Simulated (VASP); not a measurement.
# CaO (Fm-3m) in VASP: notebook

Runs on CaO. Level: PBE+D3(BJ). Tasks: relaxation of cell and atoms, single point.

Program: VASP 6.6.1. These are calculated values, not measurements. Logs are shortened: lines on timing, memory, paths and dates and some standing lists are left out, and cuts for length are marked.

## 1. The cell of the first run

Symmetry: Fm-3m, No. 225, cubic system. Conventional cell: a = 4.394 Å, b = 4.394 Å, c = 4.394 Å, α = 90.00°, β = 90.00°, γ = 90.00°. Within 2.9 Å of Ca (site symmetry m-3m) lie 6 O at 2.20 Å. O (site symmetry m-3m) has 6 Ca at 2.20 Å within 2.9 Å.

## 2. Relaxation of cell and atoms, PBE+D3(BJ), target pressure 50 GPa, at which the enthalpy is minimised

Input file INCAR:

```
ALGO = Normal ; EDIFF = 1E-7
EDIFFG = -0.002 ; ENCUT = 600
GGA = PE ; GGA_COMPAT = F
IBRION = 2 ; ISIF = 3
ISMEAR = 0 ; IVDW = 12
LASPH = T ; LCHARG = F
LREAL = F ; LWAVE = F
NELM = 120 ; NELMIN = 4
NSW = 100 ; PREC = Accurate
PSTRESS = 500.0 ; SIGMA = 0.02
```

Input file KPOINTS:

```
k-points
0
Gamma
  10 10 10
```

Input file POSCAR:

```
CaO
1.0
    0.0000000000      2.1968662610      2.1968662610
    2.1968662610      0.0000000000      2.1968662610
    2.1968662610      2.1968662610      0.0000000000
Ca O
1 1
Direct
    0.0000000000      0.0000000000      0.0000000000
    0.5000000000      0.5000000000      0.5000000000
```

Potentials or basis: VASP PAW PBE potentials, release 64 (Ca_sv, O).

Command:

```bash
> cat potpaw_PBE.64/Ca_sv/POTCAR potpaw_PBE.64/O/POTCAR > POTCAR
> mpirun -np 1 vasp_std > vasp.out
```

OUTCAR:

```text
EDIFF = 1E-7
   EDIFFG = -0.002
   ENCUT = 600
   GGA = PE
   IBRION = 2
   ISIF = 3
   ISMEAR = 0
   IVDW = 12
   LASPH = T
   LREAL = F
   NELM = 120
   NELMIN = 4
   NSW = 100
   PREC = Accurate
   PSTRESS = 500.0
 IVDW          = 12

 ion  position               nearest neighbor table
   1  0.000  0.000  0.000-   2 2.20   2 2.20   2 2.20   2 2.20   2 2.20   2 2.20
   2  0.500  0.500  0.500-   1 2.20   1 2.20   1 2.20   1 2.20   1 2.20   1 2.20

  LATTYP: Found a face centered cubic cell.
 ALAT       =     4.3937325220

  Lattice vectors:

 A1 = (   0.0000000000,   2.1968662610,   2.1968662610)
 A2 = (   2.1968662610,   0.0000000000,   2.1968662610)
 A3 = (   2.1968662610,   2.1968662610,   0.0000000000)

Analysis of symmetry for initial positions (statically):
=====================================================================
 Subroutine PRICEL returns:
 Original cell was already a primitive cell.

 Routine SETGRP: Setting up the symmetry group for a
 face centered cubic supercell.

 Subroutine GETGRP returns: Found 48 space group operations
 (whereof 48 operations were pure point group operations)
 out of a pool of 48 trial point group operations.

The static configuration has the point symmetry O_h .

Analysis of symmetry for dynamics (positions and initial velocities):
=====================================================================
 Subroutine PRICEL returns:
 Original cell was already a primitive cell.

 Routine SETGRP: Setting up the symmetry group for a
 face centered cubic supercell.

 Subroutine GETGRP returns: Found 48 space group operations
 (whereof 48 operations were pure point group operations)
 out of a pool of 48 trial point group operations.

The dynamic configuration has the point symmetry O_h .

 Subroutine INISYM returns: Found 48 space group operations
 (whereof 48 operations are pure point group operations),
 and found     1 'primitive' translations

----------------------------------------------------------------------------------------

                                     Primitive cell

  volume of cell :      21.2051

  direct lattice vectors                    reciprocal lattice vectors
     0.000000000  2.196866261  2.196866261    -0.227596922  0.227596922  0.227596922
     2.196866261  0.000000000  2.196866261     0.227596922 -0.227596922  0.227596922
     2.196866261  2.196866261  0.000000000     0.227596922  0.227596922 -0.227596922

  length of vectors
     3.106838061  3.106838061  3.106838061     0.394209433  0.394209433  0.394209433

  position of ions in fractional coordinates (direct lattice)
     0.000000000  0.000000000  0.000000000
     0.500000000  0.500000000  0.500000000

  ion indices of the primitive-cell ions
   primitive index   ion index
                 1           1
                 2           2

----------------------------------------------------------------------------------------

 KPOINTS: k-points

Automatic generation of k-mesh.
 Grid dimensions read from file:
 generate k-points for:   10   10   10

 Generating k-lattice:

  Cartesian coordinates                     Fractional coordinates (reciprocal lattice)
    -0.022759692  0.022759692  0.022759692     0.100000000  0.000000000  0.000000000
     0.022759692 -0.022759692  0.022759692     0.000000000  0.100000000  0.000000000
     0.022759692  0.022759692 -0.022759692     0.000000000  0.000000000  0.100000000

  Length of vectors
     0.039420943  0.039420943  0.039420943

  Shift w.r.t. Gamma in fractional coordinates (k-lattice)
     0.000000000  0.000000000  0.000000000

 Subroutine IBZKPT returns following result:
 ===========================================

 Found     47 irreducible k-points:

 Following reciprocal coordinates:
            Coordinates               Weight
  0.000000  0.000000  0.000000      1.000000
  0.100000  0.000000  0.000000      8.000000
  0.200000  0.000000  0.000000      8.000000
  0.300000  0.000000  0.000000      8.000000
  0.400000  0.000000  0.000000      8.000000
  0.500000  0.000000  0.000000      4.000000
[... 16 lines left out ...]
  0.300000  0.300000  0.000000      6.000000
  0.400000  0.300000  0.000000     24.000000
 [... further k-points ...]
   k-points           NKPTS =     47   k-points in BZ     NKDIM =     47   number of bands    NBANDS=     12
   number of dos      NEDOS =    301   number of ions     NIONS =      2
   total plane-waves  NPLWV =  21952
   dimension x,y,z NGX =    28 NGY =   28 NGZ =   28
   dimension x,y,z NGXF=    56 NGYF=   56 NGZF=   56
   ions per type =               1   1
   NGX,Y,Z   is equivalent  to a cutoff of  14.98, 14.98, 14.98 a.u.
   NGXF,Y,Z  is equivalent  to a cutoff of  29.97, 29.97, 29.97 a.u.
 SYSTEM =  unknown system
   PREC   = accura    normal or accurate (medium, high low for compatibility)
   ISTART =      0    job   : 0-new  1-cont  2-samecut
   ICHARG =      2    charge: 1-file 2-atom 10-const
   ISPIN  =      1    spin polarized calculation?
   LNONCOLLINEAR =      F non collinear calculations
   LSORBIT =      F    spin-orbit coupling
   LASPH  =      T    aspherical Exc in radial PAW
   ENCUT  =  600.0 eV  44.10 Ry    6.64 a.u.   6.21  6.21  6.21*2*pi/ulx,y,z
   NELM   =    120;   NELMIN=  4; NELMDL= -5     # of ELM steps
   EDIFF  = 0.1E-06   stopping-criterion for ELM
   LREAL  =      F    real-space projection
   EDIFFG = -.2E-02   stopping-criterion for IOM
   NSW    =    100    number of steps for IOM
   IBRION =      2    ionic relax: 0-MD 1-quasi-New 2-CG
   NFREE  =      1    steps in history (QN), initial steepest desc. (CG)
   ISIF   =      3    stress and relaxation
   ISYM   =      2    0-nonsym 1-usesym 2-fastsym
   POTIM  = 0.5000    time-step for ionic-motion
   TEBEG  =    0.0;   TEEND  =   0.0 temperature during run
   PSTRESS=  500.0 pullay stress
   NELECT =      16.0000    total number of electrons
   NUPDOWN=      -1.0000    fix difference up-down
   EMIN   =  10.00;   EMAX   =-10.00  energy-range for DOS
   EFERMI =   0.00;   METHOD = LEGACY
   ISMEAR =     0;   SIGMA  =   0.02  broadening in eV -4-tet -1-fermi 0-gaus
   EFERMI_NEDOS =   21; number of points for ismear=-14 and -15
   IALGO  =     38    algorithm
   IMIX   =      4    mixing-type and parameters
     AMIX     =   0.40;   BMIX     =  1.00
     AMIX_MAG =   1.60;   BMIX_MAG =  1.00
  volume/ion in A,a.u.               =      10.60        71.55
  Fermi-wavevector in a.u.,A,eV,Ry     =   1.490394  2.816437 30.222287  2.221275
  Thomas-Fermi vector in A             =   2.603182
   LORBIT       =      0    0 simple, 1 ext, 2 COOP (PROOUT), +10 PAW based schemes
   GGA     = PE    functional components
   LHFCALC =     F    Hartree Fock is set to
   AEXX    =    0.0000 exact exchange contribution
   IVDW    =    12    specifies the selected vdW correction
   LEPSILON=     F    determine dielectric tensor
   LRPA    =     F    only Hartree local field effects (RPA)
 conjugate gradient relaxation of ions
 non-spin polarized calculation
 Gauss-broadening in eV      SIGMA  =   0.02
  energy-cutoff  :      600.00
  volume of cell :       21.21
 maximum number of plane-waves:       725
 NGX is ok and might be reduce to    28

--------------------------------------- Ionic step        1  -------------------------------------------

 number of electron      16.0000000 magnetization

 Free energy of the ion-electron system (eV)
  ---------------------------------------------------
  ext. energy  EPLUGINS =         0.00000000
  ---------------------------------------------------
  free energy    TOTEN  =       -11.81248358 eV

  energy without entropy =      -11.81248358  energy(sigma->0) =      -11.81248358

------------------------ aborting loop because EDIFF is reached ----------------------------------------

 Edisp (eV)   -0.72033

 E8    (eV) :    -0.3243

  FORCE on cell =-STRESS in cart. coord.  units (eV):
  Direction    XX          YY          ZZ          XY          YZ          ZX
  --------------------------------------------------------------------------------------
  -------------------------------------------------------------------------------------
  Total       6.84513     6.84513     6.84513     0.00000     0.00000    -0.00000
  in kB     517.19170   517.19170   517.19170     0.00000     0.00000    -0.00000
  external pressure =       17.19 kB  Pullay stress =      500.00 kB
[... 65 lines left out ...]
  enthalpy is  TOTEN    =        -5.9134515882 eV   P V=        6.7271566773

--------------------------------------- Ionic step        3  -------------------------------------------

 number of electron      16.0000000 magnetization

 Free energy of the ion-electron system (eV)
  ---------------------------------------------------
  ext. energy  EPLUGINS =         0.00000000
  ---------------------------------------------------
  free energy    TOTEN  =       -11.85427972 eV

  energy without entropy =      -11.85427972  energy(sigma->0) =      -11.85427972

 E-fermi :   4.3174     XC(G=0): -11.8352

 val. band max:        4.0983321292   @ k =   0.0000   0.0000   0.0000
 cond. band min:       7.4566437309   @ k =   0.5000   0.5000   0.0000
 fundamental gap:      3.3583116017
 Fermi energy:         4.3173880509

 k-point     1 :       0.0000    0.0000    0.0000
  band No.  band energies     occupation
      1     -32.6601      2.00000
      2     -13.0821      2.00000
      3     -13.0821      2.00000
      4     -13.0821      2.00000
      5     -11.9419      2.00000
      6       4.0983      2.00000
      7       4.0983      2.00000
      8       4.0983      2.00000
      9      10.8493      0.00000
     10      10.8493      0.00000
     11      10.8493      0.00000
     12      11.3101      0.00000
[... 331 lines left out ...]
 k-point    24 :       0.4000    0.3000    0.0000
  band No.  band energies     occupation
      1     -32.3249      2.00000
      2     -14.8072      2.00000
      3     -13.5598      2.00000
      4     -13.4838      2.00000
      5     -10.8821      2.00000
      6       2.2877      2.00000
      7       3.5240      2.00000
      8       3.6378      2.00000
      9       8.3508      0.00000
     10      13.9542      0.00000
     11      14.3835      0.00000
     12      14.6714      0.00000

 [... further k-points ...]

------------------------ aborting loop because EDIFF is reached ----------------------------------------

 Edisp (eV)   -0.71614

 E8    (eV) :    -0.3224

  FORCE on cell =-STRESS in cart. coord.  units (eV):
  Direction    XX          YY          ZZ          XY          YZ          ZX
  --------------------------------------------------------------------------------------
  -------------------------------------------------------------------------------------
  Total       6.65400     6.65400     6.65400     0.00000     0.00000     0.00000
  in kB     499.95610   499.95610   499.95610     0.00000     0.00000     0.00000
  external pressure =       -0.04 kB  Pullay stress =      500.00 kB
[... 17 lines left out ...]
  FREE ENERGIE OF THE ION-ELECTRON SYSTEM (eV)
  ---------------------------------------------------
  free  energy   TOTEN  =       -12.5704199527 eV

  energy  without entropy=      -12.5704199527  energy(sigma->0) =      -12.57041995

  enthalpy is  TOTEN    =        -5.9158403543 eV   P V=        6.6545795984

 reached required accuracy - stopping structural energy minimisation
```

Wall time 57 s (1 thread of Intel Xeon (Emerald Rapids), shared host); peak memory 0.18 GiB.

Results:

- Free energy: -12.5704 eV
- Relaxed volume: 10.66 Å³/atom
- Relaxed cell: a = 3.113 Å, b = 3.113 Å, c = 3.113 Å, α = 60.00°, β = 60.00°, γ = 60.00°
- Space group after relaxing (to 0.1 Å): Fm-3m (No. 225)
- Energy change on relaxing (the run minimises the enthalpy): -18.8 meV/atom
- Ionic steps: 3
- Pressure after relaxing: 50.0 GPa
- Band gap on the k mesh: 3.36 eV (least direct gap 3.59 eV)
- Dispersion energy per atom: -0.358 eV

Step by step:
```csv
step,energy change (eV),largest force (eV/Å),pressure (GPa),volume (Å³)
1,0.0000,0.0000,51.72,21.21
2,-0.1078,0.0000,46.74,21.56
3,-0.0376,0.0000,50.00,21.32
```

Final structure:
```
CELL_PARAMETERS angstrom
0.00000 2.20095 2.20095
2.20095 0.00000 2.20095
2.20095 2.20095 0.00000
ATOMIC_POSITIONS crystal
Ca 0.00000 0.00000 0.00000
O 0.50000 0.50000 0.50000
```

Caveat: the cell is relaxed towards a set pressure, so the run minimises the enthalpy, not the energy. Zero-point motion and thermal expansion aren't in these numbers.

## 3. Single point, PBE+D3(BJ)

This run uses another cell than the first one, of 11.43 Å³/atom.

Input file INCAR:

```
  ALGO = Normal
  EDIFF = 1E-6
  ENCUT = 600
  GGA = PE
  GGA_COMPAT = False
  ISIF = 2
  ISMEAR = 0
  IVDW = 12
  LASPH = True
  LCHARG = False
  LREAL = False
  LWAVE = False
  NBANDS = 15
  NELM = 120
  PREC = Accurate
  SIGMA = 0.02
```

Input file KPOINTS:

```
k-points
0
Gamma
  14 14 14
```

Input file POSCAR:

```
CaO
1.0
    0.0000000000      2.2522892358      2.2522892358
    2.2522892358      0.0000000000      2.2522892358
    2.2522892358      2.2522892358      0.0000000000
Ca O
1 1
Direct
    0.0000000000      0.0000000000      0.0000000000
    0.5000000000      0.5000000000      0.5000000000
```

Potentials or basis: VASP PAW PBE potentials, release 64 (Ca_sv, O).

Command:

```bash
> cat potpaw_PBE.64/Ca_sv/POTCAR potpaw_PBE.64/O/POTCAR > POTCAR
> mpirun -np 1 vasp_std > vasp.out
```

It took 31 s on 1 thread of Intel Xeon 8481C, shared host; peak memory 0.2 GiB.

The run converged. Its results:

| Property | Result |
| --- | --- |
| Free energy | -12.9568 eV |
| Pressure | 31.3 GPa |
| Band gap on the k mesh | 3.47 eV (least direct gap 3.77 eV) |
| Dispersion energy per atom | -0.333 eV |

Levels at points of the mesh, in eV from the valence-band top:
| k point | band 4 | band 5 | band 6 | band 7 | band 8 | band 9 | band 10 | band 11 | band 12 | band 13 |
| --- | --- | --- | --- | --- | --- | --- | --- | --- | --- | --- |
| (0.00, 0.00, 0.00) | -17.49 | -15.91 | 0.00 | 0.00 | 0.00 | 6.48 | 6.64 | 6.64 | 6.64 | 8.52 |
| (0.50, 0.00, 0.00) | -17.57 | -13.69 | -3.13 | -1.66 | -1.66 | 7.98 | 9.42 | 9.42 | 10.10 | 12.13 |
| (0.50, 0.50, 0.00) | -17.92 | -15.75 | -1.10 | -0.29 | -0.29 | 3.47 | 9.59 | 10.01 | 10.88 | 10.88 |

Caveat: the cell stands under pressure. A k mesh can miss the band edges.

## 4. Relaxation of cell and atoms, PBE+D3(BJ), target pressure 100 GPa, at which the enthalpy is minimised

This run uses another cell than the first one, of 9.31 Å³/atom.

Input file INCAR:

```
SYSTEM = CaO
  PREC = Accurate
  ENCUT = 600
  EDIFF = 1E-7
  ISMEAR = 0
  SIGMA = 0.02
  LREAL = .False.
  LASPH = .True.
  NELM = 120
  ALGO = Normal
  ISIF = 3
  LWAVE = .False.
  LCHARG = .False.
  GGA = PE
  IVDW = 12
  IBRION = 2
  NSW = 70
  EDIFFG = -0.004
  PSTRESS = 1000.0
  GGA_COMPAT = .False.
  NELMIN = 4
```

Input file KPOINTS:

```
Automatic mesh
0
Gamma
  14 14 14
  0 0 0
```

Input file POSCAR:

```
CaO
1.0
    0.0000000000      2.1039975451      2.1039975451
    2.1039975451      0.0000000000      2.1039975451
    2.1039975451      2.1039975451      0.0000000000
Ca O
1 1
Direct
    0.0000000000      0.0000000000      0.0000000000
    0.5000000000      0.5000000000      0.5000000000
```

Command:

```bash
> cat potpaw_PBE.64/Ca_sv/POTCAR potpaw_PBE.64/O/POTCAR > POTCAR
> mpirun -np 1 vasp_std > vasp.out
```

Wall time 83 s (1 thread of Intel Xeon (Emerald Rapids), shared host); peak memory 0.18 GiB.

Results (log left out):

```
Free energy                                                : -11.3927 eV
Relaxed volume                                             : 9.37 Å³/atom
Relaxed cell                                               : a = 2.981 Å, b = 2.981 Å, c = 2.981 Å, α = 60.00°, β = 60.00°, γ = 60.00°
Space group after relaxing (to 0.1 Å)                      : Fm-3m (No. 225)
Energy change on relaxing (the run minimises the enthalpy) : -35.6 meV/atom
Ionic steps                                                : 3
Pressure after relaxing                                    : 100.0 GPa
Band gap on the k mesh                                     : 3.05 eV (least direct gap 3.12 eV)
Dispersion energy per atom                                 : -0.410 eV
```

The path:
| step | energy change (eV) | largest force (eV/Å) | pressure (GPa) | volume (Å³) |
| --- | --- | --- | --- | --- |
| 1 | 0.0000 | 0.0000 | 102.89 | 18.63 |
| 2 | -0.2767 | 0.0000 | 91.56 | 19.08 |
| 3 | -0.0712 | 0.0000 | 99.99 | 18.74 |

Final structure:
```cif
data_structure
_symmetry_space_group_name_H-M 'P 1'
_symmetry_Int_Tables_number 1
_cell_length_a 2.9815
_cell_length_b 2.9815
_cell_length_c 2.9815
_cell_angle_alpha 60.000
_cell_angle_beta 60.000
_cell_angle_gamma 60.000
_cell_volume 18.74
loop_
_atom_site_label
_atom_site_type_symbol
_atom_site_fract_x
_atom_site_fract_y
_atom_site_fract_z
_atom_site_occupancy
Ca1 Ca 0.00000 0.00000 0.00000 1
O1 O 0.50000 0.50000 0.50000 1
```

Levels at points of the mesh, in eV from the valence-band top:
```tsv
k point	band 4	band 5	band 6	band 7	band 8	band 9	band 10	band 11	band 12
(0.00, 0.00, 0.00)	-16.64	-16.23	0.00	0.00	0.00	6.90	6.90	6.90	8.71
(0.50, 0.00, 0.00)	-16.75	-12.62	-3.70	-2.32	-2.32	8.94	10.51	10.51	11.89
(0.50, 0.50, 0.00)	-17.42	-16.38	-0.57	-0.08	-0.08	3.05	11.13	11.42	12.31
```

Caveat: the cell is relaxed towards a set pressure, so the run minimises the enthalpy, not the energy. A k mesh can miss the band edges.

## 5. Single point, PBE+D3(BJ)

Input file INCAR:

```
  PREC = Accurate
  ENCUT = 600
  EDIFF = 1E-6
  ISMEAR = 0
  SIGMA = 0.02
  LREAL = False
  LASPH = True
  NELM = 120
  ALGO = Normal
  ISIF = 2
  LWAVE = False
  LCHARG = True
  GGA = PE
  IVDW = 12
  LELF = True
  LVHAR = True
  NBANDS = 15
  GGA_COMPAT = False
```

Input file KPOINTS:

```
regular mesh
0
Gamma
  10 10 10
```

Input file POSCAR:

```
CaO
1.0
    0.0000000000      2.1968662610      2.1968662610
    2.1968662610      0.0000000000      2.1968662610
    2.1968662610      2.1968662610      0.0000000000
Ca O
1 1
Direct
    0.0000000000      0.0000000000      0.0000000000
    0.5000000000      0.5000000000      0.5000000000
```

Command:

```bash
> cat potpaw_PBE.64/Ca_sv/POTCAR potpaw_PBE.64/O/POTCAR > POTCAR
> mpirun -np 1 vasp_std > vasp.out
```

Run time: 28 s. Hardware: 1 thread of Intel Xeon 8481C, shared host; peak memory 0.18 GiB.

The run converged. Its results:

| Item | Value |
| --- | --- |
| Free energy | -12.5328 eV |
| Pressure | 51.7 GPa |
| Band gap on the k mesh | 3.35 eV (least direct gap 3.58 eV) |
| Dispersion energy per atom | -0.360 eV |

Levels at points of the mesh, in eV from the valence-band top:
| k point | band 6 | band 7 | band 8 | band 9 | band 10 | band 11 |
| --- | --- | --- | --- | --- | --- | --- |
| (0.00, 0.00, 0.00) | 0.00 | 0.00 | 0.00 | 6.76 | 6.76 | 6.76 |
| (0.50, 0.00, 0.00) | -3.34 | -1.88 | -1.88 | 8.34 | 9.84 | 9.84 |
| (0.50, 0.50, 0.00) | -0.95 | -0.23 | -0.23 | 3.35 | 10.25 | 10.43 |

Caveat: the cell stands under pressure. A hybrid or GW would open this gap; PBE tends to underestimate it.

(Continued in part 2 of 2.)
